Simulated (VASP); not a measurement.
NaMoO3:

```
Na Mo O
1.0
     3.94888    0.00000    0.00000
     0.00000    3.94888    0.00000
     0.00000    0.00000    3.94888
Na Mo O
1 1 3
Direct
  0.50000 0.50000 0.50000
  0.00000 0.00000 0.00000
  0.50000 0.00000 0.00000
  0.00000 0.50000 0.00000
  0.00000 0.00000 0.50000
```

- Program: VASP 6.6.1
- Task: relaxation of cell and atoms
- Functional: LDA
- Potentials or basis: VASP PAW LDA potentials, release 64 (Na_pv, Mo_sv, O)
- Cutoff: 600 eV
- k mesh: 6 × 6 × 6
- Occupations: methfessel-paxton, width 0.1 eV
- Spin: no spin polarisation

At the start: pressure -16.3 GPa; volume 12.32 Å³/atom.

Task: How do energy, volume and symmetry change on relaxing?

Result: Over 4 steps the energy falls by 58.0 meV/atom and the volume is 11.26 Å³/atom (-8.5 %); space group Pm-3m (No. 221, to 0.1 Å) before and after.

The path:
```tsv
step	energy change (eV)	largest force (eV/Å)	pressure (GPa)	volume (Å³)
1	0.0000	0.0000	-16.28	61.58
2	0.1141	0.0000	27.06	51.09
3	-0.2900	0.0000	-0.41	56.42
4	-0.2901	0.0000	-0.01	56.32
```

Final structure:
```cif
data_structure
_symmetry_space_group_name_H-M 'P 1'
_symmetry_Int_Tables_number 1
_cell_length_a 3.8331
_cell_length_b 3.8331
_cell_length_c 3.8331
_cell_angle_alpha 90.000
_cell_angle_beta 90.000
_cell_angle_gamma 90.000
_cell_volume 56.32
loop_
_atom_site_label
_atom_site_type_symbol
_atom_site_fract_x
_atom_site_fract_y
_atom_site_fract_z
_atom_site_occupancy
Na1 Na 0.50000 0.50000 0.50000 1
Mo1 Mo 0.00000 0.00000 0.00000 1
O1 O 0.50000 0.00000 0.00000 1
O2 O 0.00000 0.50000 0.00000 1
O3 O 0.00000 0.00000 0.50000 1
```

Caveat: an odd number of electrons without spin polarisation forces a metal; a magnetic or distorted state may lie lower.

The LDA cell relaxation behind this (5 atoms in its input) took 79 s (wall time) on one MPI rank of Intel Xeon (Emerald Rapids). The command was `mpirun -np 1 vasp_std > vasp.out`. The host was shared, so the time is rough.
